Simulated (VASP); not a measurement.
Here is a VASP 6.6.1 calculation.

Contents of INCAR:

```
PREC = Accurate ; ENCUT = 600
EDIFF = 1E-6 ; ISMEAR = -1
SIGMA = 0.1 ; LREAL = False
LASPH = True ; NELM = 120
ALGO = Normal ; ISIF = 2
LWAVE = False ; LCHARG = False
GGA = PS ; NBANDS = 16
GGA_COMPAT = False
```

Contents of KPOINTS:

```
regular mesh
0
Gamma
  11 11 11
```

Contents of POSCAR:

```
CoSi2
1.0
    0.0000000000      2.6020020115      2.6020020115
    2.6020020115      0.0000000000      2.6020020115
    2.6020020115      2.6020020115      0.0000000000
Co Si
1 2
Direct
    0.0000000000      0.0000000000      0.0000000000
    0.2500000000      0.2500000000      0.2500000000
    0.7500000000      0.7500000000      0.7500000000
```

Potentials or basis: VASP PAW PBE potentials, release 64 (Co, Si).

Launch:

```sh
$ cat potpaw_PBE.64/Co/POTCAR potpaw_PBE.64/Si/POTCAR > POTCAR
$ mpirun -np 1 vasp_std > vasp.out
```

(1) What does it give for the band gap on the k mesh?

(2) What does it give for the pressure?

## Answers

(1) zero (an odd number of electrons rules out a gap without spin polarisation).

(2) 13.9 GPa.

Caveat: the cell stands under pressure; the PAW data sets were made with another functional, which shifts forces and pressure a little; the run has no spin polarisation.

The PBEsol single point behind this (3 atoms in its input) took 79 s of wall time on one MPI rank of Intel Xeon 8259CL. The host was shared with other jobs.
